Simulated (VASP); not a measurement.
# BN in VASP: a series of runs, part 2 of 2

VASP 6.6.1.

### 3 Single point, PBE+D3(BJ)

This run uses another cell than the first one, of 79.58 Å³/atom, 1.039 times its volume.

Input file INCAR:

```
SYSTEM = BN
PREC = Accurate
ENCUT = 520
EDIFF = 1E-6
ISMEAR = 0
SIGMA = 0.02
LREAL = .FALSE.
LASPH = .TRUE.
NELM = 120
ALGO = Normal
ISIF = 2
LWAVE = .FALSE.
LCHARG = .TRUE.
LDIPOL = .TRUE.
IDIPOL = 3
DIPOL = 0.5 0.5 0.500
GGA = PE
IVDW = 12
LELF = .TRUE.
LVHAR = .TRUE.
LVACPOTAV = .TRUE.
NBANDS = 11
GGA_COMPAT = .FALSE.
NELMDL = -8
```

Input file KPOINTS:

```
Automatic mesh
0
G
  12 12 1
  0 0 0
```

Input file POSCAR:

```
BN
1.0
    2.5620000000      0.0000000000      0.0000000000
   -1.2810000000      2.2187570845      0.0000000000
    0.0000000000      0.0000000000     28.0000000000
B N
1 1
Direct
    0.3333333333      0.6666666667      0.5051071429
    0.6666666667      0.3333333333      0.4948928571
```

Potentials or basis: VASP PAW PBE potentials, release 64 (B, N).

Command:

```
$ cat potpaw_PBE.64/B/POTCAR potpaw_PBE.64/N/POTCAR > POTCAR
$ mpirun -np 1 vasp_std > vasp.out
```

OUTCAR:

```text
SYSTEM = BN
   PREC = Accurate
   ENCUT = 520
   EDIFF = 1E-6
   ISMEAR = 0
   LREAL = .FALSE.
   LASPH = .TRUE.
   NELM = 120
   ISIF = 2
   GGA = PE
   IVDW = 12
   NELMDL = -8
 IVDW          = 12

 ion  position               nearest neighbor table
   1  0.333  0.667  0.505-   2 1.51   2 1.51   2 1.51
   2  0.667  0.333  0.495-   1 1.51   1 1.51   1 1.51

  LATTYP: Found a hexagonal cell.
 ALAT       =     2.5620000000
 C/A-ratio  =    10.9289617486

  Lattice vectors:

 A1 = (   2.5620000000,   0.0000000000,   0.0000000000)
 A2 = (  -1.2810000000,   2.2187570845,   0.0000000000)
 A3 = (   0.0000000000,   0.0000000000,  28.0000000000)

Analysis of symmetry for initial positions (statically):
=====================================================================
 Subroutine PRICEL returns:
 Original cell was already a primitive cell.

 Routine SETGRP: Setting up the symmetry group for a
 hexagonal supercell.

 Subroutine GETGRP returns: Found  6 space group operations
 (whereof  6 operations were pure point group operations)
 out of a pool of 24 trial point group operations.

The static configuration has the point symmetry C_3v.

[... 171 lines left out ...]
      4      -5.8833      2.00000
      5      -1.3028      0.00000
      6       0.0828      0.00000
      7       0.6353      0.00000
      8       1.4059      0.00000
      9       1.7995      0.00000
     10       2.3912      0.00000
     11       2.6365      0.00000
[... 239 lines left out ...]
 k-point    19 :       0.3333    0.3333    0.0000
  band No.  band energies     occupation
      1     -18.6037      2.00000
      2     -12.0614      2.00000
      3     -11.8422      2.00000
      4      -5.0652      2.00000
      5      -0.9905      0.00000
      6       5.8490      0.00000
      7       8.5323      0.00000
      8       8.6732      0.00000
      9       9.7854      0.00000
     10      10.0448      0.00000
     11      10.2613      0.00000

------------------------ aborting loop because EDIFF is reached ----------------------------------------

 Edisp (eV)   -0.14727

 E8    (eV) :    -0.0473

  FORCE on cell =-STRESS in cart. coord.  units (eV):
  Direction    XX          YY          ZZ          XY          YZ          ZX
  --------------------------------------------------------------------------------------
  -------------------------------------------------------------------------------------
  Total      -2.41183    -2.41183    -1.20228     0.00000     0.00000     0.00000
  in kB     -24.27781   -24.27781   -12.10231     0.00000     0.00000     0.00000
  external pressure =      -20.22 kB  Pullay stress =        0.00 kB

 VOLUME and BASIS-vectors are now :
 -----------------------------------------------------------------------------
  energy-cutoff  :      520.00
  volume of cell :      159.16
      direct lattice vectors                 reciprocal lattice vectors
     2.562000000  0.000000000  0.000000000     0.390320062  0.225351393  0.000000000
    -1.281000000  2.218757084  0.000000000     0.000000000  0.450702786  0.000000000
     0.000000000  0.000000000 28.000000000     0.000000000  0.000000000  0.035714286

 POSITION                                       TOTAL-FORCE (eV/Angst)
 -----------------------------------------------------------------------------------
     -0.00000      1.47917     14.14300        -0.000000     -0.000000     -4.152173
      1.28100      0.73959     13.85700         0.000000      0.000000      4.152173
 -----------------------------------------------------------------------------------
    total drift:                               -0.000000      0.000000     -0.000027

  FREE ENERGIE OF THE ION-ELECTRON SYSTEM (eV)
  ---------------------------------------------------
  free  energy   TOTEN  =       -17.1085398644 eV

  energy  without entropy=      -17.1085398644  energy(sigma->0) =      -17.10853986

 vacuum level on the upper side and lower side of the slab        -0.045         1.932
```

OSZICAR:

```text
N       E                     dE             d eps       ncg     rms          rms(c)
DAV:   1     0.606360327441E+02    0.60636E+02   -0.30707E+03   442   0.500E+02
DAV:   2    -0.116193189827E+02   -0.72255E+02   -0.58366E+02   605   0.101E+02
DAV:   3    -0.185537770924E+02   -0.69345E+01   -0.69251E+01   573   0.481E+01
[... 16 lines left out ...]
DAV:  20    -0.169612439940E+02   -0.48490E-04   -0.43118E-06   479   0.600E-03    0.913E-04
DAV:  21    -0.169612633129E+02   -0.19319E-04   -0.80948E-07   503   0.279E-03    0.654E-04
DAV:  22    -0.169612696934E+02   -0.63805E-05   -0.92193E-08   508   0.148E-03    0.301E-04
DAV:  23    -0.169612730569E+02   -0.33635E-05   -0.40769E-08   484   0.847E-04    0.186E-04
DAV:  24    -0.169612737173E+02   -0.66046E-06   -0.44733E-09   543   0.313E-04
   1 F= -.17108540E+02 E0= -.17108540E+02  d E =-.861400E-22
```

Wall time 39 s (1 thread of Intel Xeon 6975P-C (Granite Rapids), shared host); peak memory 0.27 GiB.

What came out:

```yaml
Free_energy: -17.1085 eV
Largest_force: 4.152 eV/Å
Band_gap_on_the_k_mesh: 3.76 eV, indirect (least direct gap 4.07 eV)
Dispersion_energy_per_atom: -0.074 eV
```

Forces on the atoms (eV/Å):
```
B    0.000  0.000 -4.152
N    0.000  0.000  4.152
```

Levels at points of the mesh, in eV from the valence-band top:
| k point | band 1 | band 2 | band 3 | band 4 | band 5 | band 6 | band 7 | band 8 |
| --- | --- | --- | --- | --- | --- | --- | --- | --- |
| (0.00, 0.00, 0.00) | -17.02 | -4.78 | -0.82 | -0.82 | 3.76 | 5.15 | 5.70 | 6.47 |
| (0.50, 0.00, 0.00) | -14.07 | -8.28 | -3.42 | -0.78 | 4.03 | 8.97 | 11.57 | 12.22 |
